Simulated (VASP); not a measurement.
# RhCl4 (I4/m) in VASP: single point with PBE

Aim: the single point of RhCl4 with PBE.

All numbers are computed with VASP 6.6.1; they aren't measurements. Logs are shortened: lines on timing, memory, paths and dates and some standing lists are left out, and cuts for length are marked.

### 1 The cell of the first run

The structure is tetragonal, space group I4/m (No. 87). Conventional cell: a = 8.827 Å, b = 8.827 Å, c = 3.041 Å, α = 90.00°, β = 90.00°, γ = 90.00°. Rh (site symmetry 4/m) has 8 Cl at 2.55 Å and 2 Rh at 3.04 Å within 3.4 Å. Within 3.4 Å of Cl (site symmetry m) lie 2 Rh at 2.55 Å and 4 Cl at 2.89 to 3.04 Å.

The cell was generated, and may not be a known phase.

### 2 Single point, PBE, collinear spin, ferromagnetic start

File INCAR:

```
SYSTEM = RhCl4
PREC = Accurate
ENCUT = 500
EDIFF = 1E-6
ISMEAR = 0
SIGMA = 0.15
LREAL = .False.
LASPH = .True.
NELM = 200
ALGO = Normal
ISIF = 2
LWAVE = .False.
LCHARG = .False.
ISPIN = 2
MAGMOM = 1 0 0 0 0
LORBIT = 11
LMAXMIX = 4
GGA = PE
NBANDS = 34
GGA_COMPAT = .False.
```

File KPOINTS:

```
regular mesh
0
Gamma
  3 3 3
  0 0 0
```

File POSCAR:

```
RhCl4
1.0
   -4.4134903223      4.4134903223      1.5206414435
    4.4134903223     -4.4134903223      1.5206414435
    4.4134903223      4.4134903223     -1.5206414435
Rh Cl
1 4
Direct
    0.0000000000      0.0000000000      0.0000000000
    0.2696477511      0.4772343291      0.7468820802
    0.7303522489      0.5227656709      0.2531179198
    0.4772343291      0.7303522489      0.2075865781
    0.5227656709      0.2696477511      0.7924134219
```

Potentials or basis: VASP PAW PBE potentials, release 64 (Rh_pv, Cl).

Command:

```
cat potpaw_PBE.64/Rh_pv/POTCAR potpaw_PBE.64/Cl/POTCAR > POTCAR
mpirun -np 1 vasp_std > vasp.out
```

OUTCAR:

```text
SYSTEM = RhCl4
   PREC = Accurate
   ENCUT = 500
   EDIFF = 1E-6
   ISMEAR = 0
   LREAL = .False.
   LASPH = .True.
   NELM = 200
   ISIF = 2
   ISPIN = 2
   LORBIT = 11
   GGA = PE

 ion  position               nearest neighbor table
   1  0.000  0.000  0.000-   3 2.55   2 2.55   3 2.55   2 2.55   5 2.55   4 2.55   4 2.55   5 2.55

   2  0.270  0.477  0.747-   1 2.55   1 2.55
   3  0.730  0.523  0.253-   1 2.55   1 2.55
   4  0.477  0.730  0.208-   1 2.55   1 2.55
   5  0.523  0.270  0.792-   1 2.55   1 2.55

  LATTYP: Found a body centered tetragonal cell.
 ALAT       =     8.8269806446
 C/A-ratio  =     0.3445439624

  Lattice vectors:

 A1 = (  -4.4134903223,   4.4134903223,   1.5206414435)
 A2 = (   4.4134903223,  -4.4134903223,   1.5206414435)
 A3 = (   4.4134903223,   4.4134903223,  -1.5206414435)

Analysis of symmetry for initial positions (statically):
=====================================================================
 Subroutine PRICEL returns:
 Original cell was already a primitive cell.

 Routine SETGRP: Setting up the symmetry group for a
 body centered tetragonal supercell.

 Subroutine GETGRP returns: Found  8 space group operations
 (whereof  8 operations were pure point group operations)
 out of a pool of 16 trial point group operations.

The static configuration has the point symmetry C_4h.

Analysis of symmetry for dynamics (positions and initial velocities):
=====================================================================
 Subroutine PRICEL returns:
 Original cell was already a primitive cell.

 Routine SETGRP: Setting up the symmetry group for a
 body centered tetragonal supercell.

 Subroutine GETGRP returns: Found  8 space group operations
 (whereof  8 operations were pure point group operations)
 out of a pool of 16 trial point group operations.

The dynamic configuration has the point symmetry C_4h.

Analysis of structural, dynamic, and magnetic symmetry:
=====================================================================
 Subroutine PRICEL returns:
 Original cell was already a primitive cell.

 Routine SETGRP: Setting up the symmetry group for a
 body centered tetragonal supercell.

 Subroutine GETGRP returns: Found  8 space group operations
 (whereof  8 operations were pure point group operations)
 out of a pool of 16 trial point group operations.

[... 114 lines left out ...]
   AEXX    =    0.0000 exact exchange contribution
   IVDW    =     0    specifies the selected vdW correction
   LEPSILON=     F    determine dielectric tensor
   LRPA    =     F    only Hartree local field effects (RPA)
 spin polarized calculation
 Gauss-broadening in eV      SIGMA  =   0.15
  energy-cutoff  :      500.00
  volume of cell :      118.48
 maximum number of plane-waves:      3027
   NGX = 23   NGY = 23   NGZ = 23

 number of electron      43.0000003 magnetization       0.9913701

 Free energy of the ion-electron system (eV)
  ---------------------------------------------------
  ext. energy  EPLUGINS =         0.00000000
  ---------------------------------------------------
  free energy    TOTEN  =       -14.33466190 eV

  energy without entropy =      -14.28215112  energy(sigma->0) =      -14.30840651

 E-fermi :   2.2177     XC(G=0):  -8.8897

 val. band max:        2.1015323963   @ k =  -0.3333   0.3333   0.3333
 cond. band min:       2.2206327478   @ k =   0.3333   0.3333   0.0000
 fundamental gap:      0.1191003515
 Fermi energy:         2.2177283544

 spin component 1

 k-point     1 :       0.0000    0.0000    0.0000
  band No.  band energies     occupation
      1     -45.1360      1.00000
      2     -45.1023      1.00000
      3     -45.1023      1.00000
      4     -13.8086      1.00000
      5     -12.8821      1.00000
      6     -12.8821      1.00000
[... 205 lines left out ...]
     32      12.1364      0.00000
     33      14.0566      0.00000
 Fermi energy:         2.2177283544

 spin component 2

 k-point     1 :       0.0000    0.0000    0.0000
  band No.  band energies     occupation
      1     -44.6599      1.00000
      2     -44.4814      1.00000
      3     -44.4814      1.00000
      4     -13.7319      1.00000
      5     -12.8024      1.00000
      6     -12.8024      1.00000
[... 205 lines left out ...]
     32      12.1975      0.00000
     33      14.0995      0.00000
 [bands above 33 left out]

------------------------ aborting loop because EDIFF is reached ----------------------------------------

  FORCE on cell =-STRESS in cart. coord.  units (eV):
  Direction    XX          YY          ZZ          XY          YZ          ZX
  --------------------------------------------------------------------------------------
  -------------------------------------------------------------------------------------
  Total        0.0968936      0.0968936     -0.1866364      0.0000003      0.0000000     -0.0000000
  in kB        1.3102514      1.3102514     -2.5238054      0.0000046      0.0000000     -0.0000000
  external PRESSURE =       0.0322325 kB  Pullay stress =       0.0000000 kB

 VOLUME and BASIS-vectors are now :
 -----------------------------------------------------------------------------
  energy-cutoff  :      500.00
  volume of cell :      118.48
      direct lattice vectors                 reciprocal lattice vectors
    -4.413490322  4.413490322  1.520641443     0.000000000  0.113289021  0.328808610
     4.413490322 -4.413490322  1.520641443     0.113289021  0.000000000  0.328808610
     4.413490322  4.413490322 -1.520641443     0.113289021  0.113289021  0.000000000

 POSITION                                       TOTAL-FORCE (eV/Angst)
 -----------------------------------------------------------------------------------
      0.00000      0.00000      0.00000        -0.000000      0.000000     -0.000000
      4.21254      2.38018      0.00000         0.000615      0.062731     -0.000000
      0.20095      2.03331      1.52064        -0.000615     -0.062731      0.000000
      2.03331     -0.20095      1.52064        -0.062731      0.000615      0.000000
      2.38018      4.61444      0.00000         0.062731     -0.000615     -0.000000
 -----------------------------------------------------------------------------------
    total drift:                                0.000000     -0.000000     -0.000000

  FREE ENERGIE OF THE ION-ELECTRON SYSTEM (eV)
  ---------------------------------------------------
  free  energy   TOTEN  =       -14.3346618956 eV

  energy  without entropy=      -14.2821511244  energy(sigma->0) =      -14.30840651

 total charge

# of ion       s       p       d       tot
------------------------------------------
    1        0.248   6.196   6.932  13.377
    2        1.622   3.393   0.000   5.015
    3        1.622   3.393   0.000   5.015
    4        1.622   3.393   0.000   5.015
    5        1.622   3.393   0.000   5.015
--------------------------------------------------
tot          6.736  19.770   6.932  33.438

 magnetization (x)

# of ion       s       p       d       tot
------------------------------------------
    1        0.001   0.003   0.667   0.672
    2        0.004   0.053   0.000   0.057
    3        0.004   0.053   0.000   0.057
    4        0.004   0.053   0.000   0.057
    5        0.004   0.053   0.000   0.057
--------------------------------------------------
tot          0.017   0.217   0.667   0.901
```

OSZICAR:

```text
N       E                     dE             d eps       ncg     rms          rms(c)
DAV:   1     0.304154224766E+03    0.30415E+03   -0.21347E+04   920   0.111E+03
DAV:   2     0.312495090871E+01   -0.30103E+03   -0.28916E+03  1040   0.271E+02
DAV:   3    -0.162685280401E+02   -0.19393E+02   -0.19174E+02  1048   0.683E+01
DAV:   4    -0.165696393000E+02   -0.30111E+00   -0.30081E+00   976   0.932E+00
DAV:   5    -0.165766572105E+02   -0.70179E-02   -0.70165E-02  1000   0.145E+00    0.168E+01
DAV:   6    -0.183472950968E+02   -0.17706E+01   -0.62911E+01   900   0.300E+01    0.288E+01
DAV:   7    -0.143704533196E+02    0.39768E+01   -0.10958E+01   904   0.226E+01    0.638E+00
DAV:   8    -0.143495949090E+02    0.20858E-01   -0.73587E-01   904   0.413E+00    0.386E+00
DAV:   9    -0.143355435484E+02    0.14051E-01   -0.95374E-02  1022   0.187E+00    0.979E-01
DAV:  10    -0.143347820438E+02    0.76150E-03   -0.10491E-02   884   0.739E-01    0.565E-01
DAV:  11    -0.143346789310E+02    0.10311E-03   -0.71636E-04  1008   0.154E-01    0.276E-01
DAV:  12    -0.143346499354E+02    0.28996E-04   -0.23028E-04   864   0.992E-02    0.109E-01
DAV:  13    -0.143346547957E+02   -0.48603E-05   -0.52735E-05   912   0.379E-02    0.553E-02
DAV:  14    -0.143346576366E+02   -0.28408E-05   -0.11595E-05   856   0.210E-02    0.303E-02
DAV:  15    -0.143346610146E+02   -0.33781E-05   -0.41626E-06   868   0.109E-02    0.126E-02
DAV:  16    -0.143346618956E+02   -0.88097E-06   -0.64522E-07   648   0.479E-03
   1 F= -.14334662E+02 E0= -.14308407E+02  d E =-.525108E-01  mag=     0.9914
```

stdout:

```text
POSCAR found type information on POSCAR RhCl
 POSCAR found :  2 types and       5 ions
 scaLAPACK will be used
 LDA part: xc-table for (Slater+PW92), standard interpolation
 POSCAR, INCAR and KPOINTS ok, starting setup
 FFT: planning ... GRIDC
 FFT: planning ... GRID_SOFT
 FFT: planning ... GRID
 WAVECAR not read
 entering main loop
```

It took 2.1 min on 1 thread of Intel Xeon 8481C, shared host; peak memory 0.4 GiB.

Results:

```
Free energy                                           : -14.3347 eV
Pressure                                              : 0.0 GPa
Largest force                                         : 0.063 eV/Å
Band gap on the k mesh                                : zero (filled and empty bands overlap)
Net moment                                            : 0.99 μB per cell
Site moments                                          : Rh +0.67; Cl +0.06 μB
Valence electrons inside the program's atomic spheres : Rh 13.38; Cl 5.01
```

Forces on the atoms (eV/Å):
```
Rh   0.000  0.000  0.000
Cl   0.001  0.063  0.000
Cl  -0.001 -0.063  0.000
Cl  -0.063  0.001  0.000
Cl   0.063 -0.001  0.000
```

Stress tensor (GPa, compression positive):
```
 0.13  0.00  0.00
 0.00  0.13  0.00
 0.00  0.00 -0.25
```

Levels at points of the mesh, in eV from the Fermi level:
Spin up:
```tsv
k point	band 18	band 19	band 20	band 21	band 22	band 23	band 24	band 25
(0.00, 0.00, 0.00)	-1.36	-1.33	-0.75	-0.71	0.36	0.36	0.40	4.98
```
Spin down:
```
           k point  band 17  band 18  band 19  band 20  band 21  band 22  band 23  band 24  band 25  band 26
(0.00, 0.00, 0.00)    -1.35    -1.27    -1.14    -0.69    -0.67     0.62     0.62     0.89     5.09     7.07
```

Caveat: the k points lie up to 0.73 Å⁻¹ apart; this functional lacks dispersion, which binds layers or chains, so the pressure and a relaxed spacing across them are unreliable.

The gap in the log of VASP goes by the Fermi energy; the results here count the filled bands.